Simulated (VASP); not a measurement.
Here is a VASP 6.6.1 calculation.

File INCAR:

```
SYSTEM = Sn2HO2
PREC = Accurate
ENCUT = 640
EDIFF = 1E-6
ISMEAR = 0
SIGMA = 0.05
LREAL = .FALSE.
LASPH = .TRUE.
NELM = 300
ALGO = Normal
ISIF = 2
LWAVE = .FALSE.
LCHARG = .FALSE.
ISPIN = 2
MAGMOM = 0 0 0 0 1
LORBIT = 11
LDIPOL = .TRUE.
IDIPOL = 3
DIPOL = 0.5 0.5 0.307
GGA = PE
IVDW = 12
NBANDS = 32
GGA_COMPAT = .FALSE.
NELMDL = -8
AMIX = 0.1
BMIX = 1E-4
AMIX_MAG = 0.4
BMIX_MAG = 1E-4
KPAR = 4
```

KPOINTS

```
Automatic mesh
0
G
  7 7 1
  0 0 0
```

Contents of POSCAR:

```
Sn2HO2
1.0
    3.8201629938      0.0000000000      0.0000000000
    0.0000000000      3.8201629938      0.0000000000
    0.0000000000      0.0000000000     19.4630415395
Sn O H
2 2 1
Direct
    0.7500000000      0.2500000000      0.2055177240
    0.2500000000      0.7500000000      0.3269294538
    0.2500000000      0.2500000000      0.2662235889
    0.7500000000      0.7500000000      0.2662235889
    0.2500000000      1.0000000000      0.4707918606
```

Potentials or basis: VASP PAW PBE potentials, release 64 (Sn_d, O, H).

Run with:

```sh
$ cat potpaw_PBE.64/Sn_d/POTCAR potpaw_PBE.64/O/POTCAR potpaw_PBE.64/H/POTCAR > POTCAR
$ mpirun -np 4 vasp_std > vasp.out
```

Predict the site moments.

Sn +0.00, +0.05; O +0.02, +0.03; H +0.35 μB.

Estimate the dispersion energy per atom.

-0.119 eV.

Predict the band gap on the k mesh.

1.64 eV (least direct gap 1.70 eV).

Predict the net moment.

1.00 μB per cell.

Forces on the atoms (eV/Å):
```
Sn   0.000 -0.003 -0.060
Sn   0.000  0.029  0.226
O    0.000 -0.033 -0.022
O    0.000  0.010 -0.011
H    0.000 -0.004 -0.133
```

Caveat: spin-orbit coupling is left out, which moves the levels of the heavy elements.

Run time: the PBE+D3(BJ) single point behind this (5 atoms in its input) took 1.8 min of wall time on 4 MPI ranks of Intel Xeon 6975P-C (Granite Rapids). The host was shared, so the time is rough.
